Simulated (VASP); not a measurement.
Write the native input for VASP 6.6.1 that does the following.

| Quantity | Value |
| --- | --- |
| Task | single point |
| Functional | LDA |
| Potentials or basis | VASP PAW PBE potentials, release 64 (Gd) |
| Cutoff | 520 eV |
| k mesh | 14 × 14 × 8 |
| Occupations | gaussian, width 0.05 eV |
| Spin | collinear spin, ferromagnetic start |
| Starting moments | [7.0, 7.0] μB |
| Dipole correction | no |
| Further INCAR settings | ALGO = Normal; EDIFF = 1e-06; NBANDS = 29 |

The structure of Gd lies in POSCAR:

```
Gd
1.0
    3.4847509661      0.0000000000      0.0000000000
   -1.7423754831      3.0178828625      0.0000000000
    0.0000000000      0.0000000000      5.5740423718
Gd
2
Direct
    0.3333333333      0.6666666667      0.7500000000
    0.6666666667      0.3333333333      0.2500000000
```

These files were run (other wordings do the same):

INCAR

```
PREC = Accurate
ENCUT = 520
EDIFF = 1E-6
ISMEAR = 0
SIGMA = 0.05
LREAL = False
LASPH = True
NELM = 150
ALGO = Normal
ISIF = 2
LWAVE = False
LCHARG = False
ISPIN = 2
MAGMOM = 7 7
LORBIT = 11
LMAXMIX = 6
GGA = CA
NBANDS = 29
```

KPOINTS

```
Automatic mesh
0
Gamma
  14 14 8
```

Potentials or basis: VASP PAW PBE potentials, release 64 (Gd).

Run with:

```bash
$ cat potpaw_PBE.64/Gd/POTCAR > POTCAR
$ mpirun -np 1 vasp_std > vasp.out
```

It gave:

```yaml
Pressure: 0.0 GPa
Net_moment: 14.64 μB per cell
Site_moments: Gd +6.89 μB
Valence_electrons_inside_the_program's_atomic_spheres: Gd 15.25
```

Caveat: the PAW data sets were made with another functional, which shifts forces and pressure a little.

Wall time 18 min on 1 thread of Intel(R) Xeon(R) Processor (Emerald Rapids) (shared host), peak memory 0.42 GiB.
